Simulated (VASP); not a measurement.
# Fe (Pm-3m) in VASP: a series of runs

The runs below take Fe through relaxation of cell and atoms, single point, with RPBE.

All numbers are computed with VASP 6.6.1; they aren't measurements. Logs are shortened: lines on timing, memory, paths and dates and some standing lists are left out, and cuts for length are marked.

## Step 1: The cell of the first run

Symmetry: Pm-3m, No. 221, cubic system. The conventional cell has a = 2.334 Å, b = 2.334 Å, c = 2.334 Å, α = 90.00°, β = 90.00°, γ = 90.00°. Within 3.1 Å of Fe (site symmetry m-3m) lie 6 Fe at 2.33 Å.

## Step 2: Relaxation of cell and atoms, RPBE

Contents of INCAR:

```
  ALGO = Normal
  EDIFF = 1E-7
  EDIFFG = -0.01
  ENCUT = 600
  GGA = RP
  GGA_COMPAT = False
  IBRION = 2
  ISIF = 3
  ISMEAR = -1
  LASPH = True
  LCHARG = False
  LREAL = False
  LWAVE = False
  NELM = 120
  NELMIN = 4
  NSW = 80
  PREC = Accurate
  SIGMA = 0.1
```

Contents of KPOINTS:

```
k-points
0
Gamma
  13 13 13
```

Contents of POSCAR:

```
Fe
1.0
    2.3342634294      0.0000000000      0.0000000000
    0.0000000000      2.3342634294      0.0000000000
    0.0000000000      0.0000000000      2.3342634294
Fe
1
Direct
    0.0000000000      0.0000000000      0.0000000000
```

Potentials or basis: VASP PAW PBE potentials, release 64 (Fe_sv).

Run with:

```bash
$ cat potpaw_PBE.64/Fe_sv/POTCAR > POTCAR
$ mpirun -np 1 vasp_std > vasp.out
```

OUTCAR:

```text
EDIFF = 1E-7
   EDIFFG = -0.01
   ENCUT = 600
   GGA = RP
   IBRION = 2
   ISIF = 3
   ISMEAR = -1
   LASPH = True
   LREAL = False
   NELM = 120
   NELMIN = 4
   NSW = 80
   PREC = Accurate

 ion  position               nearest neighbor table
   1  0.000  0.000  0.000-

  LATTYP: Found a simple cubic cell.
 ALAT       =     2.3342634294

  Lattice vectors:

 A1 = (   2.3342634294,   0.0000000000,   0.0000000000)
 A2 = (   0.0000000000,   2.3342634294,   0.0000000000)
 A3 = (   0.0000000000,   0.0000000000,   2.3342634294)

Analysis of symmetry for initial positions (statically):
=====================================================================
 Subroutine PRICEL returns:
 Original cell was already a primitive cell.

 Routine SETGRP: Setting up the symmetry group for a
 simple cubic supercell.

 Subroutine GETGRP returns: Found 48 space group operations
 (whereof 48 operations were pure point group operations)
 out of a pool of 48 trial point group operations.

The static configuration has the point symmetry O_h .

Analysis of symmetry for dynamics (positions and initial velocities):
=====================================================================
 Subroutine PRICEL returns:
 Original cell was already a primitive cell.

 Routine SETGRP: Setting up the symmetry group for a
 simple cubic supercell.

 Subroutine GETGRP returns: Found 48 space group operations
 (whereof 48 operations were pure point group operations)
 out of a pool of 48 trial point group operations.

The dynamic configuration has the point symmetry O_h .

 Subroutine INISYM returns: Found 48 space group operations
 (whereof 48 operations are pure point group operations),
 and found     1 'primitive' translations

----------------------------------------------------------------------------------------

                                     Primitive cell

  volume of cell :      12.7189

  direct lattice vectors                    reciprocal lattice vectors
     2.334263429  0.000000000  0.000000000     0.428400663  0.000000000  0.000000000
     0.000000000  2.334263429  0.000000000     0.000000000  0.428400663  0.000000000
     0.000000000  0.000000000  2.334263429     0.000000000  0.000000000  0.428400663

  length of vectors
     2.334263429  2.334263429  2.334263429     0.428400663  0.428400663  0.428400663

[... 90 lines left out ...]
   NUPDOWN=      -1.0000    fix difference up-down
   EMIN   =  10.00;   EMAX   =-10.00  energy-range for DOS
   EFERMI =   0.00;   METHOD = LEGACY
   ISMEAR =    -1;   SIGMA  =   0.10  broadening in eV -4-tet -1-fermi 0-gaus
   EFERMI_NEDOS =   21; number of points for ismear=-14 and -15
   IALGO  =     38    algorithm
   IMIX   =      4    mixing-type and parameters
     AMIX     =   0.40;   BMIX     =  1.00
     AMIX_MAG =   1.60;   BMIX_MAG =  1.00
  volume/ion in A,a.u.               =      12.72        85.83
  Fermi-wavevector in a.u.,A,eV,Ry     =   1.767251  3.339621 42.493402  3.123177
  Thomas-Fermi vector in A             =   2.834673
   LORBIT       =      0    0 simple, 1 ext, 2 COOP (PROOUT), +10 PAW based schemes
   GGA     = RP    functional components
   LHFCALC =     F    Hartree Fock is set to
   AEXX    =    0.0000 exact exchange contribution
   IVDW    =     0    specifies the selected vdW correction
   LEPSILON=     F    determine dielectric tensor
   LRPA    =     F    only Hartree local field effects (RPA)
 conjugate gradient relaxation of ions
 non-spin polarized calculation
  energy-cutoff  :      600.00
  volume of cell :       12.72
 maximum number of plane-waves:       449
 NGX is ok and might be reduce to    20
   NGX =  9   NGY =  9   NGZ =  9

--------------------------------------- Ionic step        1  -------------------------------------------

 number of electron      16.0000028 magnetization

 Free energy of the ion-electron system (eV)
  ---------------------------------------------------
  ext. energy  EPLUGINS =         0.00000000
  ---------------------------------------------------
  free energy    TOTEN  =        -6.69445617 eV

  energy without entropy =       -6.60586542  energy(sigma->0) =       -6.65016080

------------------------ aborting loop because EDIFF is reached ----------------------------------------

  FORCE on cell =-STRESS in cart. coord.  units (eV):
  Direction    XX          YY          ZZ          XY          YZ          ZX
  --------------------------------------------------------------------------------------
  -------------------------------------------------------------------------------------
  Total       -1.0454855     -1.0454855     -1.0454855     -0.0000000      0.0000000     -0.0000000
  in kB     -131.6979477   -131.6979477   -131.6979477     -0.0000000      0.0000000     -0.0000000
  external PRESSURE =    -131.6979477 kB  Pullay stress =       0.0000000 kB
[... 92 lines left out ...]
--------------------------------------- Ionic step        4  -------------------------------------------

 number of electron      15.9999967 magnetization

 Free energy of the ion-electron system (eV)
  ---------------------------------------------------
  ext. energy  EPLUGINS =         0.00000000
  ---------------------------------------------------
  free energy    TOTEN  =        -6.73461537 eV

  energy without entropy =       -6.65561141  energy(sigma->0) =       -6.69511339

 E-fermi :  11.8523     XC(G=0): -13.2627

 val. band max:       11.8489165357   @ k =   0.3077   0.3077   0.0000
 cond. band min:      11.8742847481   @ k =   0.4615   0.2308   0.2308
 fundamental gap:      0.0253682123
 Fermi energy:        11.8523365793

 k-point     1 :       0.0000    0.0000    0.0000
  band No.  band energies     occupation
      1     -75.4265      2.00000
      2     -41.0712      2.00000
      3     -41.0712      2.00000
      4     -41.0712      2.00000
      5       3.5718      2.00000
      6       8.1098      2.00000
      7       8.1098      2.00000
      8      12.8178      0.00013
      9      12.8178      0.00013
     10      12.8178      0.00013
     11      32.1932      0.00000
     12      32.1932      0.00000
[... 331 lines left out ...]
 k-point    24 :       0.3846    0.3077    0.0000
  band No.  band energies     occupation
      1     -75.2914      2.00000
      2     -41.5584      2.00000
      3     -41.4276      2.00000
      4     -40.9891      2.00000
      5       7.7210      2.00000
      6       8.9417      2.00000
      7      11.3767      1.98295
      8      11.6375      1.79099
      9      11.9714      0.46623
     10      13.4408      0.00000
     11      20.0281      0.00000
     12      26.0840      0.00000

 [... further k-points ...]
[... 5 lines left out ...]
  --------------------------------------------------------------------------------------
  -------------------------------------------------------------------------------------
  Total        0.0047711      0.0047711      0.0047711      0.0000000     -0.0000000     -0.0000000
  in kB        0.6476073      0.6476073      0.6476073      0.0000000     -0.0000000     -0.0000000
  external PRESSURE =       0.6476073 kB  Pullay stress =       0.0000000 kB
[... 16 lines left out ...]
  FREE ENERGIE OF THE ION-ELECTRON SYSTEM (eV)
  ---------------------------------------------------
  free  energy   TOTEN  =        -6.7346153743 eV

  energy  without entropy=       -6.6556114101  energy(sigma->0) =       -6.69511339

 reached required accuracy - stopping structural energy minimisation
```

OSZICAR:

```text
N       E                     dE             d eps       ncg     rms          rms(c)
DAV:   1     0.221668957975E+03    0.22167E+03   -0.10583E+04  2036   0.215E+03
[... 39 lines left out ...]
DAV:   1    -0.673596139104E+01   -0.13570E-02   -0.20652E-02  2024   0.466E+00    0.342E-01
DAV:   2    -0.673493637530E+01    0.10250E-02   -0.84338E-03  2032   0.259E+00    0.152E-01
DAV:   3    -0.673462825849E+01    0.30812E-03   -0.93659E-04  2028   0.884E-01    0.331E-02
DAV:   4    -0.673461582659E+01    0.12432E-04   -0.14881E-05  2488   0.577E-02    0.388E-03
DAV:   5    -0.673461557369E+01    0.25290E-06   -0.67846E-07  2384   0.225E-02    0.115E-03
DAV:   6    -0.673461536717E+01    0.20651E-06   -0.16063E-08  1152   0.290E-03    0.760E-05
DAV:   7    -0.673461537428E+01   -0.71050E-08   -0.30705E-09  1036   0.114E-03
   4 F= -.67346154E+01 E0= -.66951134E+01  d E =-.401592E-01
```

It took 30 s on 1 thread of Intel Xeon Platinum 8375C at 2.90GHz (Ice Lake), shared host; peak memory 0.14 GiB.

What came out:

* Free energy: -6.7346 eV
* Relaxed volume: 11.80 Å³/atom
* Relaxed cell: a = 2.277 Å, b = 2.277 Å, c = 2.277 Å, α = 90.00°, β = 90.00°, γ = 90.00°
* Space group after relaxing (to 0.05 Å): Pm-3m (No. 221)
* Energy gained by relaxing: 40.2 meV/atom
* Ionic steps: 4
* Pressure after relaxing: 0.1 GPa
* Band gap on the k mesh: zero (band 8 reaches 13.82 eV, above the bottom of band 9 at 11.28 eV)

The path:
| step | energy change (eV) | largest force (eV/Å) | pressure (GPa) | volume (Å³) |
| --- | --- | --- | --- | --- |
| 1 | 0.0000 | 0.0000 | -13.17 | 12.72 |
| 2 | 0.0138 | 0.0000 | 20.28 | 10.89 |
| 3 | -0.0401 | 0.0000 | -0.28 | 11.82 |
| 4 | -0.0402 | 0.0000 | 0.06 | 11.80 |

Final structure:
```yaml
crystal:
  lattice:
    - [2.27687, 0.00000, 0.00000]
    - [0.00000, 2.27687, 0.00000]
    - [0.00000, 0.00000, 2.27687]
  atoms:
    - { symbol: Fe, position: [0.00000, 0.00000, 0.00000] }
```

Caveat: the PAW data sets were made with another functional, which shifts forces and pressure a little; the run has no spin polarisation. Spin polarisation is off, so any magnetic state and its effect on volume and gap are missing.

(Part 1 of 2 ends here.)
